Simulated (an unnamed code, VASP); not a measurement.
## Tl2As3 in VASP and in the unnamed code

```xyz
5
Lattice="2.0251 1.1692 9.3863 -2.0251 1.1692 9.3863 0.0000 -2.3384 9.3863" Properties=species:S:1:pos:R:3 pbc="T T T"
Tl    0.0000    0.0000   11.1125
Tl    0.0000    0.0000   17.0464
As    0.0000    0.0000    0.0000
As    0.0000    0.0000    5.2918
As    0.0000    0.0000   22.8670
```

Alike in both runs: functional PBE; k mesh 12 × 12 × 12; occupations gaussian, width 0.1 eV; no spin polarisation.

The unnamed code relaxed the structure, and its values are those at the end. VASP's run is a single point on that final structure, the one shown.

```csv
,VASP,unnamed code
version,VASP 6.6.1,unnamed code
potentials or method,"VASP PAW PBE potentials, release 64 (Tl_d, As)","scalar-relativistic, plane waves, PAW"
plane-wave cutoff (eV),520,420
valence electrons in the cell,41,71
```

|  | VASP | unnamed code | unnamed code less VASP |
| --- | --- | --- | --- |
| gap on the k mesh at the Fermi level (eV) | none | none | - |
| pressure (GPa) | 0.0 | 0.0 | -0.04 |
| rms of the force components (eV/Å) | 0.008 | 0.001 | -0.0068 |

A gap of «none» marks a metal or a gap that the smearing closes. VASP's potentials hold 41 valence electrons a cell and the unnamed code's 71, so a difference there can come from the potentials and not from the codes.

Neither program's run includes spin-orbit coupling.

Run times:

- unnamed code: 298 s of wall time on 1 thread of an Arm Neoverse V1, started by `dft run input.yaml --threads 1 --pin off --max-ram 2560MiB --backend cpu --events-out ev --progress --plain --runs-dir out`.

Each time is that of a single run on a shared host, so it is rough. The unnamed code's time covers its whole relaxation, of 5 steps. The unnamed code was a development build. These times show the scale of the cost.
